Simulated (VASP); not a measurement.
# Al8H in VASP: notebook

Runs on Al8H. Level: PBE. Tasks: single point.

All numbers are computed with VASP 6.6.1; they aren't measurements. Logs are shortened: lines on timing, memory, paths and dates and some standing lists are left out, and cuts for length are marked.

**1. The cell of the first run**

The cell holds a slab with vacuum, 18 atoms: a = 5.714 Å, b = 8.080 Å, c = 22.243 Å, α = 90.00°, β = 90.00°, γ = 90.00°.

**2. Single point, PBE**

Contents of INCAR:

```
SYSTEM = Al8H
ALGO = Normal
DIPOL = 0.5 0.5 0.289
EDIFF = 1E-6
ENCUT = 520
GGA = PE
IDIPOL = 3
ISIF = 2
ISMEAR = 0
LASPH = .True.
LCHARG = .True.
LDIPOL = .True.
LELF = .True.
LREAL = Auto
LVACPOTAV = .True.
LVHAR = .True.
LWAVE = .False.
NBANDS = 40
NELM = 80
PREC = Accurate
SIGMA = 0.1
```

Contents of KPOINTS:

```
k-points
0
Gamma
  5 4 1
  0 0 0
```

Contents of POSCAR:

```
Al8H
1.0
    5.7135165837      0.0000000000      0.0000000000
    0.0000000000      8.0801326415      0.0000000000
    0.0000000000      0.0000000000     22.2432786975
Al H
16 2
Direct
    0.2500000000      0.2500000000      0.1798296040
    0.2500000000      0.7500000000      0.1798296040
    0.7500000000      0.2500000000      0.1798296040
    0.7500000000      0.7500000000      0.1798296040
    0.0000000000      0.0000000000      0.2440458181
    0.0000000000      0.5000000000      0.2440458181
    0.5000000000      0.0000000000      0.2440458181
    0.5000000000      0.5000000000      0.2440458181
    0.2500000000      0.2500000000      0.3102598702
    0.2500000000      0.7500000000      0.3102598702
    0.7500000000      0.2500000000      0.3102598702
    0.7500000000      0.7500000000      0.3102598702
    0.0000000000      0.0000000000      0.3705963860
    0.0000000000      0.5000000000      0.3705963860
    0.5000000000      0.0000000000      0.3705963860
    0.5000000000      0.5000000000      0.3705963860
    0.7500000000     -0.0464101292      0.3908272164
    0.7500000000      0.0464101292      0.3908272164
```

Potentials or basis: VASP PAW PBE potentials, release 64 (Al, H).

The run is started by

```bash
cat potpaw_PBE.64/Al/POTCAR potpaw_PBE.64/H/POTCAR > POTCAR
mpirun -np 1 vasp_std > vasp.out
```

OUTCAR:

```text
SYSTEM = Al8H
   EDIFF = 1E-6
   ENCUT = 520
   GGA = PE
   ISIF = 2
   ISMEAR = 0
   LASPH = .True.
   LREAL = Auto
   NELM = 80
   PREC = Accurate

 ion  position               nearest neighbor table
   1  0.250  0.250  0.180-   3 2.86   3 2.86   6 2.86   7 2.86   8 2.86   5 2.86   9 2.90
   2  0.250  0.750  0.180-   4 2.86   4 2.86   6 2.86   7 2.86   8 2.86   5 2.86  10 2.90
   3  0.750  0.250  0.180-   1 2.86   1 2.86   6 2.86   7 2.86   8 2.86   5 2.86  11 2.90
   4  0.750  0.750  0.180-   2 2.86   2 2.86   6 2.86   7 2.86   8 2.86   5 2.86  12 2.90
   5  0.000  0.000  0.244-  13 2.81   7 2.86   7 2.86   4 2.86   1 2.86   2 2.86   3 2.86  11 2.88
                            12 2.88   9 2.88  10 2.88
   6  0.000  0.500  0.244-  14 2.81   8 2.86   8 2.86   4 2.86   1 2.86   2 2.86   3 2.86  11 2.88
                            12 2.88   9 2.88  10 2.88
   7  0.500  0.000  0.244-  15 2.81   5 2.86   5 2.86   4 2.86   1 2.86   2 2.86   3 2.86  11 2.88
                            12 2.88   9 2.88  10 2.88
   8  0.500  0.500  0.244-  16 2.81   6 2.86   6 2.86   4 2.86   1 2.86   2 2.86   3 2.86  11 2.88
                            12 2.88   9 2.88  10 2.88
   9  0.250  0.250  0.310-  13 2.81  14 2.81  15 2.81  16 2.81  11 2.86  11 2.86   7 2.88   8 2.88
                             5 2.88   6 2.88   1 2.90
  10  0.250  0.750  0.310-  13 2.81  14 2.81  15 2.81  16 2.81  12 2.86  12 2.86   7 2.88   8 2.88
                             5 2.88   6 2.88   2 2.90
  11  0.750  0.250  0.310-  13 2.81  14 2.81  15 2.81  16 2.81   9 2.86   9 2.86   7 2.88   8 2.88
                             5 2.88   6 2.88   3 2.90
  12  0.750  0.750  0.310-  13 2.81  14 2.81  15 2.81  16 2.81  10 2.86  10 2.86   7 2.88   8 2.88
                             5 2.88   6 2.88   4 2.90
  13  0.000  0.000  0.371-  17 1.54  18 1.54  11 2.81  12 2.81   9 2.81  10 2.81   5 2.81  15 2.86
                            15 2.86
  14  0.000  0.500  0.371-   9 2.81  10 2.81  11 2.81  12 2.81   6 2.81  16 2.86  16 2.86
  15  0.500  0.000  0.371-  17 1.54  18 1.54  11 2.81  12 2.81   9 2.81  10 2.81   7 2.81  13 2.86
                            13 2.86
  16  0.500  0.500  0.371-   9 2.81  10 2.81  11 2.81  12 2.81   8 2.81  14 2.86  14 2.86
  17  0.750  0.954  0.391-  18 0.75  15 1.54  13 1.54
  18  0.750  0.046  0.391-  17 0.75  15 1.54  13 1.54

  LATTYP: Found a simple orthorhombic cell.
 ALAT       =     5.7135165837
 B/A-ratio  =     1.4142135624
 C/A-ratio  =     3.8930977747

  Lattice vectors:

 A1 = (   5.7135165837,   0.0000000000,   0.0000000000)
 A2 = (   0.0000000000,   8.0801326415,   0.0000000000)
 A3 = (   0.0000000000,   0.0000000000,  22.2432786975)

Analysis of symmetry for initial positions (statically):
=====================================================================
 Subroutine PRICEL returns:
 Original cell was already a primitive cell.

 Routine SETGRP: Setting up the symmetry group for a
 simple orthorhombic supercell.

 Subroutine GETGRP returns: Found  4 space group operations
 (whereof  2 operations were pure point group operations)
 out of a pool of  8 trial point group operations.

The static configuration has the point symmetry C_1h.
 The point group associated with its full space group is C_2v.

Analysis of symmetry for dynamics (positions and initial velocities):
=====================================================================
 Subroutine PRICEL returns:
 Original cell was already a primitive cell.

 Routine SETGRP: Setting up the symmetry group for a
 simple orthorhombic supercell.

 Subroutine GETGRP returns: Found  4 space group operations
 (whereof  2 operations were pure point group operations)
 out of a pool of  8 trial point group operations.

The dynamic configuration has the point symmetry C_1h.
 The point group associated with its full space group is C_2v.

 Subroutine INISYM returns: Found  4 space group operations
 (whereof  2 operations are pure point group operations),
 and found     1 'primitive' translations

----------------------------------------------------------------------------------------

                                     Primitive cell

  volume of cell :    1026.8826

  direct lattice vectors                    reciprocal lattice vectors
     5.713516584  0.000000000  0.000000000     0.175023558  0.000000000  0.000000000
     0.000000000  8.080132642  0.000000000     0.000000000  0.123760345  0.000000000
     0.000000000  0.000000000 22.243278697     0.000000000  0.000000000  0.044957401

[... 56 lines left out ...]
     0.000000000  0.030940086  0.000000000     0.000000000  0.250000000  0.000000000
     0.000000000  0.000000000  0.044957401     0.000000000  0.000000000  1.000000000

  Length of vectors
     0.035004712  0.030940086  0.044957401

  Shift w.r.t. Gamma in fractional coordinates (k-lattice)
     0.000000000  0.000000000  0.000000000

 Subroutine IBZKPT returns following result:
 ===========================================

 Found      9 irreducible k-points:

 Following reciprocal coordinates:
            Coordinates               Weight
  0.000000  0.000000  0.000000      1.000000
  0.200000  0.000000  0.000000      2.000000
  0.400000  0.000000  0.000000      2.000000
  0.000000  0.250000  0.000000      2.000000
  0.200000  0.250000  0.000000      4.000000
  0.400000  0.250000  0.000000      4.000000
  0.000000  0.500000  0.000000      1.000000
  0.200000  0.500000  0.000000      2.000000
  0.400000  0.500000  0.000000      2.000000
   k-points           NKPTS =      9   k-points in BZ     NKDIM =      9   number of bands    NBANDS=     40
   number of dos      NEDOS =    301   number of ions     NIONS =     18
   total plane-waves  NPLWV = 423360
   dimension x,y,z NGX =    42 NGY =   60 NGZ =  168
   dimension x,y,z NGXF=    84 NGYF=  120 NGZF=  336
   ions per type =              16   2
   NGX,Y,Z   is equivalent  to a cutoff of  12.22, 12.34, 12.56 a.u.
   NGXF,Y,Z  is equivalent  to a cutoff of  24.44, 24.69, 25.11 a.u.
 SYSTEM =  Al8H
   PREC   = accura    normal or accurate (medium, high low for compatibility)
   ISTART =      0    job   : 0-new  1-cont  2-samecut
   ICHARG =      2    charge: 1-file 2-atom 10-const
   ISPIN  =      1    spin polarized calculation?
   LNONCOLLINEAR =      F non collinear calculations
   LSORBIT =      F    spin-orbit coupling
   LASPH  =      T    aspherical Exc in radial PAW
   ENCUT  =  520.0 eV  38.22 Ry    6.18 a.u.  10.62 15.02 41.36*2*pi/ulx,y,z
   NELM   =     80;   NELMIN=  2; NELMDL= -5     # of ELM steps
   EDIFF  = 0.1E-05   stopping-criterion for ELM
   LREAL  =      T    real-space projection
   EDIFFG = 0.1E-04   stopping-criterion for IOM
   NSW    =      0    number of steps for IOM
   IBRION =     -1    ionic relax: 0-MD 1-quasi-New 2-CG
   NFREE  =      0    steps in history (QN), initial steepest desc. (CG)
   ISIF   =      2    stress and relaxation
   ISYM   =      2    0-nonsym 1-usesym 2-fastsym
   POTIM  = 0.5000    time-step for ionic-motion
   TEBEG  =    0.0;   TEEND  =   0.0 temperature during run
   PSTRESS=    0.0 pullay stress
   NELECT =      50.0000    total number of electrons
   NUPDOWN=      -1.0000    fix difference up-down
   EMIN   =  10.00;   EMAX   =-10.00  energy-range for DOS
   EFERMI =   0.00;   METHOD = LEGACY
   ISMEAR =     0;   SIGMA  =   0.10  broadening in eV -4-tet -1-fermi 0-gaus
   EFERMI_NEDOS =   21; number of points for ismear=-14 and -15
   IALGO  =     38    algorithm
   IMIX   =      4    mixing-type and parameters
     AMIX     =   0.40;   BMIX     =  1.00
     AMIX_MAG =   1.60;   BMIX_MAG =  1.00
  volume/ion in A,a.u.               =      57.05       384.99
  Fermi-wavevector in a.u.,A,eV,Ry     =   0.597803  1.129683  4.862288  0.357368
  Thomas-Fermi vector in A             =   1.648667
   LORBIT       =      0    0 simple, 1 ext, 2 COOP (PROOUT), +10 PAW based schemes
   GGA     = PE    functional components
   LHFCALC =     F    Hartree Fock is set to
   AEXX    =    0.0000 exact exchange contribution
   IVDW    =     0    specifies the selected vdW correction
   LEPSILON=     F    determine dielectric tensor
   LRPA    =     F    only Hartree local field effects (RPA)
 non-spin polarized calculation
 Gauss-broadening in eV      SIGMA  =   0.10
  energy-cutoff  :      520.00
  volume of cell :     1026.88
 maximum number of plane-waves:     27706
   NGX = 21   NGY = 31   NGZ = 83

 dipolmoment           0.000000      0.000000      0.021368 electrons x Angstroem

 number of electron      50.0000000 magnetization

 dipolmoment           0.000000      0.000000     -0.032435 electrons x Angstroem

 Free energy of the ion-electron system (eV)
  ---------------------------------------------------
  ext. energy  EPLUGINS =         0.00000000
  ---------------------------------------------------
  free energy    TOTEN  =       -57.32287620 eV

  energy without entropy =      -57.29014377  energy(sigma->0) =      -57.30650998

 E-fermi :  -0.7990     XC(G=0):  -3.5838

 val. band max:       -0.8292416207   @ k =   0.4000   0.5000   0.0000
 cond. band min:      -0.7876258450   @ k =   0.4000   0.0000   0.0000
 fundamental gap:      0.0416157757
 Fermi energy:        -0.7990311640

 k-point     1 :       0.0000    0.0000    0.0000
  band No.  band energies     occupation
      1     -14.8219      2.00000
      2     -10.8744      2.00000
      3      -8.8041      2.00000
      4      -8.7722      2.00000
      5      -8.2071      2.00000
      6      -6.6596      2.00000
[... 349 lines left out ...]
     36       1.7834      0.00000
     37       2.0851      0.00000
 [bands above 37 left out]

------------------------ aborting loop because EDIFF is reached ----------------------------------------

  FORCE on cell =-STRESS in cart. coord.  units (eV):
  Direction    XX          YY          ZZ          XY          YZ          ZX
  --------------------------------------------------------------------------------------
  -------------------------------------------------------------------------------------
  Total        5.2178226      1.3073282     -0.4396468      0.0000000      0.0000000      0.0000000
  in kB        8.1410254      2.0397382     -0.6859519      0.0000000      0.0000000      0.0000000
  external PRESSURE =       3.1649372 kB  Pullay stress =       0.0000000 kB

 VOLUME and BASIS-vectors are now :
 -----------------------------------------------------------------------------
  energy-cutoff  :      520.00
  volume of cell :     1026.88
      direct lattice vectors                 reciprocal lattice vectors
     5.713516584  0.000000000  0.000000000     0.175023558  0.000000000  0.000000000
     0.000000000  8.080132642  0.000000000     0.000000000  0.123760345  0.000000000
     0.000000000  0.000000000 22.243278697     0.000000000  0.000000000  0.044957401

 POSITION                                       TOTAL-FORCE (eV/Angst)
 -----------------------------------------------------------------------------------
      1.42838      2.02003      4.00000         0.000000      0.014290      0.242278
      1.42838      6.06010      4.00000         0.000000     -0.014290      0.242278
      4.28514      2.02003      4.00000         0.000000     -0.010498      0.239138
      4.28514      6.06010      4.00000         0.000000      0.010498      0.239138
      0.00000      0.00000      5.42838         0.090087      0.000000     -0.146822
      0.00000      4.04007      5.42838         0.139578      0.000000     -0.246062
[... 10 lines left out ...]
      4.28514      7.70513      8.69328         0.000000     -5.937844      1.731035
      4.28514      0.37500      8.69328         0.000000      5.937844      1.731035
 -----------------------------------------------------------------------------------
    total drift:                               -0.000000     -0.000000     -0.012410

  FREE ENERGIE OF THE ION-ELECTRON SYSTEM (eV)
  ---------------------------------------------------
  free  energy   TOTEN  =       -57.3228761980 eV

  energy  without entropy=      -57.2901437668  energy(sigma->0) =      -57.30650998

 vacuum level on the upper side and lower side of the slab         3.117         3.244
```

Run time: 6.6 min. Hardware: 1 thread of AMD EPYC 9R45 (Zen 5), shared host; peak memory 0.86 GiB.

Results:

```yaml
Free_energy: -57.3229 eV
Largest_force: 6.185 eV/Å
Band_gap_on_the_k_mesh: zero (bands 25 and 26 overlap by 0.49 eV)
```

Forces in eV/Å, atoms in the order of the input:
```
Al   0.000  0.014  0.242
Al   0.000 -0.014  0.242
Al   0.000 -0.010  0.239
Al   0.000  0.010  0.239
Al   0.090  0.000 -0.147
Al   0.140  0.000 -0.246
Al  -0.090  0.000 -0.147
Al  -0.140  0.000 -0.246
Al   0.000  0.128 -0.079
Al   0.000 -0.128 -0.079
Al   0.000 -0.014  0.106
Al   0.000  0.014  0.106
Al   5.324  0.000 -1.844
Al  -0.052  0.000 -0.002
Al  -5.324  0.000 -1.844
Al   0.052  0.000 -0.002
H    0.000 -5.938  1.731
H    0.000  5.938  1.731
```

Levels at points of the mesh, in eV from the Fermi level:
| k point | band 23 | band 24 | band 25 | band 26 | band 27 | band 28 |
| --- | --- | --- | --- | --- | --- | --- |
| (0.00, 0.00, 0.00) | -0.97 | -0.61 | -0.52 | -0.33 | -0.10 | 0.62 |
| (0.00, 0.50, 0.00) | -0.97 | -0.90 | -0.54 | -0.27 | 0.20 | 0.26 |

**3. Single point, PBE**

Contents of INCAR:

```
  PREC = Accurate
  ENCUT = 520
  EDIFF = 1E-7
  ISMEAR = 0
  SIGMA = 0.1
  LREAL = Auto
  LASPH = T
  NELM = 80
  ALGO = Normal
  ISIF = 2
  LWAVE = F
  LCHARG = F
  LDIPOL = T
  IDIPOL = 3
  DIPOL = 0.5 0.5 0.292
  GGA = PE
  NBANDS = 40
```

Contents of KPOINTS:

```
Automatic mesh
0
Gamma
  5 4 1
```

POSCAR: that of step 2 with these lines changed.

```diff
@@ -24,3 +24,3 @@
     0.5000000000      0.5000000000      0.3705963860
-    0.7500000000     -0.0464101292      0.3908272164
-    0.7500000000      0.0464101292      0.3908272164
+    0.7500000000     -0.0464101292      0.4195999531
+    0.7500000000      0.0464101292      0.4195999531
```

Potentials or basis: VASP PAW PBE potentials, release 64 (Al, H).

The run is started by

```bash
cat potpaw_PBE.64/Al/POTCAR potpaw_PBE.64/H/POTCAR > POTCAR
mpirun -np 1 vasp_std > vasp.out
```

Run time: 6.6 min. Hardware: 1 thread of AMD EPYC 9R45 (Zen 5), shared host; peak memory 0.86 GiB.

Results (log left out):

| Item | Value |
| --- | --- |
| Free energy | -59.2411 eV |
| Largest force | 2.913 eV/Å |
| Band gap on the k mesh | zero (bands 25 and 26 overlap by 0.70 eV) |

Forces in eV/Å, atoms in the order of the input:
```
Al   0.000  0.023  0.253
Al   0.000 -0.023  0.253
Al   0.000 -0.052  0.274
Al   0.000  0.052  0.274
Al   0.271  0.000 -0.312
Al   0.134  0.000 -0.217
Al  -0.271  0.000 -0.312
Al  -0.134  0.000 -0.217
Al   0.000  0.039 -0.116
Al   0.000 -0.039 -0.116
Al   0.000 -0.171  0.239
Al   0.000  0.171  0.239
Al   1.804  0.000 -1.208
Al   0.000  0.000  0.006
Al  -1.804  0.000 -1.208
Al   0.000  0.000  0.006
H    0.000 -2.705  1.081
H    0.000  2.705  1.081
```

Levels at points of the mesh, in eV from the Fermi level:
| k point | band 23 | band 24 | band 25 | band 26 | band 27 | band 28 |
| --- | --- | --- | --- | --- | --- | --- |
| (0.00, 0.00, 0.00) | -0.94 | -0.74 | -0.55 | -0.37 | 0.03 | 0.11 |
| (0.00, 0.50, 0.00) | -0.92 | -0.87 | -0.49 | -0.32 | 0.22 | 0.25 |

The gap in the log of VASP goes by the Fermi energy; the results here count the filled bands.